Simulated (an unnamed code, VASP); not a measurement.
K3SBr: VASP beside the unnamed code

File INCAR:

```
PREC = Accurate
ENCUT = 600
EDIFF = 1E-6
ISMEAR = 0
SIGMA = 0.1
LREAL = F
LASPH = T
NELM = 100
ALGO = Normal
ISIF = 3
LWAVE = F
LCHARG = F
GGA = PE
IBRION = 2
NSW = 90
EDIFFG = -0.04
```

Contents of KPOINTS:

```
regular mesh
0
Gamma
  4 4 4
```

The input POSCAR:

```
K3SBr
1.0
    5.4036991500      0.0000000000      0.0000000000
    0.0000000000      5.4036991500      0.0000000000
    0.0000000000      0.0000000000      5.4036991500
K S Br
3 1 1
Direct
    0.0000000000      0.5000000000      0.0000000000
    0.0000000000      0.0000000000      0.5000000000
    0.5000000000      0.0000000000      0.0000000000
    0.5000000000      0.5000000000      0.5000000000
    0.0000000000      0.0000000000      0.0000000000
```

Input for the unnamed code:

```yaml
crystal:
  lattice:
    - [5.40369915, 0.0, 0.0]
    - [0.0, 5.40369915, 0.0]
    - [0.0, 0.0, 5.40369915]
  atoms:
    - { symbol: K, position: [0.0, 0.5, 0.0] }
    - { symbol: K, position: [0.0, 0.0, 0.5] }
    - { symbol: K, position: [0.5, 0.0, 0.0] }
    - { symbol: S, position: [0.5, 0.5, 0.5] }
    - { symbol: Br, position: [0.0, 0.0, 0.0] }
basis:
  ecutwfc: 420
kpoints:
  mp_grid: { grid: [4, 4, 4] }
hamiltonian:
  xc: pbe
scf:
  occupations: { method: gaussian, width: 0.1 }
  lower_state_search: "off"
output:
  forces: true
  stress: true
  eigenvalues: true
relax:
  adjacent_minimum: "off"
  f_tol: 0.04
  max_steps: 70
  cell: { stress_tol: 0.4 }
```

Change from the starting cell: species swapped into the KCaF3 type (Pm-3m, No. 221).

Alike in both runs: task relaxation of cell and atoms; functional PBE; k mesh 4 × 4 × 4; occupations gaussian, width 0.1 eV; no spin polarisation.

```csv
,VASP,unnamed code
version,VASP 6.6.1,unnamed code
potentials or method,"VASP PAW PBE potentials, release 64 (K_sv, S, Br), cutoff 600 eV","scalar-relativistic, plane waves, PAW"
valence electrons in the cell,40,40
```

The unnamed code gave:

```
gap on the k mesh at the Fermi level, each at its own relaxed structure (eV) : 1.03
relaxed volume (Å³/atom)                                                     : 41.82
relaxed cell length with the largest relative difference (Å)                 : 5.935
```

Question: What did VASP give for the same quantities?

Answer: gap on the k mesh at the Fermi level, each at its own relaxed structure (eV): 1.00; relaxed volume (Å³/atom): 42.41; relaxed cell length with the largest relative difference (Å): 5.963.

Noted on VASP's run: the volume moved by over 15 %.

Run times:

|  | VASP | unnamed code |
| --- | --- | --- |
| wall time | not given | 12 s |
| run on | 1 core | 1 thread |
| processor | Intel Xeon Platinum 8375C (Ice Lake) | Arm Neoverse V2 |
| launch command | `mpirun -np 1 vasp_std > vasp.out` | `dft run input.yaml --threads 1 --pin off --max-ram 2048MiB --backend cpu --events-out ev --progress --plain --runs-dir out` |

Each run was timed once on a shared host, so it is rough. The unnamed code's time covers its whole relaxation, of 5 steps. The unnamed code was a development build. These times show the scale of the cost.
